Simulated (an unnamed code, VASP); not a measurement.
One calculation of Cs2Cu, two programs

```xyz
3
Lattice="-2.2818 2.2818 8.8060 2.2818 -2.2818 8.8060 2.2818 2.2818 -8.8060" Properties=species:S:1:pos:R:3 pbc="T T T"
Cs    0.0000    0.0000   10.8750
Cs    0.0000    0.0000    6.7371
Cu    0.0000    0.0000    0.0000
```

Alike in both runs: functional PBE; k mesh 6 × 6 × 6; occupations gaussian, width 0.1 eV; no spin polarisation.

The unnamed code relaxed the structure, and its values are those at the end. VASP's run is a single point on that final structure, the one shown.

|  | VASP | unnamed code |
| --- | --- | --- |
| version | VASP 6.6.1 | unnamed code |
| potentials or method | VASP PAW PBE potentials, release 64 (Cs_sv, Cu) | scalar-relativistic, plane waves, PAW |
| plane-wave cutoff (eV) | 520 | 420 |
| valence electrons in the cell | 29 | 37 |

```csv
,VASP,unnamed code,unnamed code less VASP
gap on the k mesh at the Fermi level (eV),none,none,-
pressure (GPa),0.1,0.1,-0.01
rms of the force components (eV/Å),0.005,0.001,-0.0038
```

A gap of «none» marks a metal or a gap that the smearing closes. VASP's potentials hold 29 valence electrons a cell and the unnamed code's 37, so a difference there can come from the potentials and not from the codes.

Neither program's run includes spin-orbit coupling.

Time and hardware:

- unnamed code: 169 s of wall time on 1 thread of an AMD EPYC 9B14 (Zen 4), started by `dft run input.yaml --threads 1 --pin off --max-ram 2560MiB --backend cpu --events-out ev --progress --plain --runs-dir out`.

Each run was timed once on a shared host, so it is rough. The unnamed code's time covers its whole relaxation, of 33 steps. The unnamed code was a development build. These times show the scale of the cost.
